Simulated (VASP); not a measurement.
Input of a VASP 6.6.1 run:

POSCAR

```
SiC
1.0
    3.0751950066      0.0000000000      0.0000000000
   -1.5375975033      2.6631969973      0.0000000000
    0.0000000000      0.0000000000     25.1992617105
C Si
4 4
Selective dynamics
Direct
    0.3333333333      0.6666666667      0.3373114696  F F F
    0.6666666667      0.3333333333      0.4374764449  F F F
    0.3333333333      0.6666666667      0.5376414203  T T T
    0.6666666667      0.3333333333      0.6378063956  T T T
    0.6666666667      0.3333333333      0.3621936044  F F F
    0.3333333333      0.6666666667      0.4623585797  F F F
    0.6666666667      0.3333333333      0.5625235551  T T T
    0.3333333333      0.6666666667      0.6626885304  T T T
```

The input INCAR.step1:

```
PREC = Accurate
ENCUT = 710
ISMEAR = 0
SIGMA = 0.05
LREAL = False
LASPH = True
NELM = 300
LDIPOL = True
IDIPOL = 3
DIPOL = 0.5 0.5 0.500
GGA = PE
ALGO = Normal
EDIFF = 1E-5
LWAVE = True
LCHARG = False
GGA_COMPAT = False
IBRION = 2
EDIFFG = -0.01
NELMIN = 4
NSW = 100
NELMDL = -8
AMIX = 0.1
BMIX = 1E-4
AMIX_MAG = 0.4
BMIX_MAG = 1E-4
KPAR = 4
```

File INCAR.step2:

```
PREC = Accurate
ENCUT = 710
EDIFF = 1E-7
ISMEAR = 0
SIGMA = 0.05
LREAL = False
LASPH = True
NELM = 300
ALGO = Normal
ISIF = 2
LWAVE = False
LCHARG = False
LDIPOL = True
IDIPOL = 3
DIPOL = 0.5 0.5 0.500
METAGGA = R2SCAN
LMIXTAU = True
IBRION = 2
NSW = 90
EDIFFG = -0.03
ISTART = 1
GGA_COMPAT = False
NELMIN = 4
AMIX = 0.1
BMIX = 1E-4
AMIX_MAG = 0.4
BMIX_MAG = 1E-4
KPAR = 4
```

Contents of KPOINTS:

```
Automatic mesh
0
Gamma
  9 9 1
```

Potentials or basis: VASP PAW PBE potentials, release 64 (C, Si).

Run with:

```bash
$ cat potpaw_PBE.64/C/POTCAR potpaw_PBE.64/Si/POTCAR > POTCAR
$ cp INCAR.step1 INCAR
$ mpirun -np 4 vasp_std > vasp.out
$ cp INCAR.step2 INCAR
$ mpirun -np 4 vasp_std > vasp.out
```

Estimate the energy gained by relaxing.

4.4 meV/atom.

Estimate the band gap on the k mesh.

zero (bands 16 and 17 overlap by 0.27 eV).

Final structure:
```yaml
crystal:
  lattice:
    - [3.07520, 0.00000, 0.00000]
    - [-1.53760, 2.66320, 0.00000]
    - [0.00000, 0.00000, 25.19926]
  atoms:
    - { symbol: C, position: [0.33333, 0.66667, 0.33731] }
    - { symbol: C, position: [0.66667, 0.33333, 0.43748] }
    - { symbol: C, position: [0.33333, 0.66667, 0.53876] }
    - { symbol: C, position: [0.66667, 0.33333, 0.63981] }
    - { symbol: Si, position: [0.66667, 0.33333, 0.36219] }
    - { symbol: Si, position: [0.33333, 0.66667, 0.46236] }
    - { symbol: Si, position: [0.66667, 0.33333, 0.56215] }
    - { symbol: Si, position: [0.33333, 0.66667, 0.66213] }
```

The r2SCAN relaxation behind this (8 atoms in its input) needed 39 min of wall time on 4 MPI ranks of AMD EPYC 7R43 (Zen 3). The host was shared with other jobs, which can slow a run.
